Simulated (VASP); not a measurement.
Write the native input for VASP 6.6.1 that does the following.

```yaml
Task: single point
Functional: PBEsol
Potentials_or_basis: VASP PAW PBE potentials, release 64 (Pd)
Cutoff: 500 eV
k_mesh: 19 × 19 × 19
Occupations: methfessel-paxton, width 0.1 eV
Spin: no spin polarisation
Dipole_correction: no
Further_INCAR_settings: ALGO = Normal; EDIFF = 1e-06; NBANDS = 11
```

The structure of Pd lies in POSCAR:

```
Pd
1.0
    0.0000000000      1.9376287842      1.9376287842
    1.9376287842      0.0000000000      1.9376287842
    1.9376287842      1.9376287842      0.0000000000
Pd
1
Direct
    0.0000000000      0.0000000000      0.0000000000
```

These files were run (other wordings do the same):

INCAR

```
PREC = Accurate ; ENCUT = 500
EDIFF = 1E-6 ; ISMEAR = 1
SIGMA = 0.1 ; LREAL = F
LASPH = T ; NELM = 120
ALGO = Normal ; ISIF = 2
LWAVE = F ; LCHARG = F
GGA = PS ; NBANDS = 11
GGA_COMPAT = F
```

KPOINTS

```
Automatic mesh
0
Gamma
  19 19 19
```

Potentials or basis: VASP PAW PBE potentials, release 64 (Pd).

The run is started by

```bash
$ cat potpaw_PBE.64/Pd/POTCAR > POTCAR
$ mpirun -np 1 vasp_std > vasp.out
```

Results of the run:

```
Pressure               : -0.2 GPa
Band gap on the k mesh : zero (bands 5 and 6 overlap by 1.60 eV)
```

Caveat: the PAW data sets were made with another functional, which shifts forces and pressure a little.

Wall time 37 s on 1 thread of Intel(R) Xeon(R) Processor (Emerald Rapids), on a shared host, peak memory 0.15 GiB.
